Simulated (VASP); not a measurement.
BaTe, 2 atoms in the cell. The structure is cubic, space group Fm-3m (No. 225). Conventional cell: a = 7.065 Å, b = 7.065 Å, c = 7.065 Å, α = 90.00°, β = 90.00°, γ = 90.00°. Within 4.6 Å of Ba (site symmetry m-3m) lie 6 Te at 3.53 Å. Te (site symmetry m-3m) has 6 Ba at 3.53 Å within 4.6 Å. 

- Program: VASP 6.6.1
- Task: dielectric tensor
- Functional: PBE
- Potentials or basis: VASP PAW PBE potentials, release 64 (Ba_sv, Te)
- Cutoff: 520 eV
- k mesh: 6 × 6 × 6
- Occupations: gaussian, width 0.01 eV
- Spin: no spin polarisation
- Dipole correction: no
- Further INCAR settings: ALGO = Normal; EDIFF = 1e-08

Potentials or basis: VASP PAW PBE potentials, release 64 (Ba_sv, Te).

The run is started by

```sh
$ cat potpaw_PBE.64/Ba_sv/POTCAR potpaw_PBE.64/Te/POTCAR > POTCAR
$ mpirun -np 1 vasp_std > vasp.out
```

Hardware: 1 thread of Intel(R) Xeon(R) Platinum 8275CL CPU @ 3.00GHz (Skylake/Cascade Lake), with other jobs on the host.

Task: How long does it take, and how much memory?

Result: Wall time 7.1 min on 1 thread of Intel(R) Xeon(R) Platinum 8275CL CPU @ 3.00GHz (Skylake/Cascade Lake) (shared host), peak memory 0.32 GiB. Counts: scf iterations 153, k points 16.
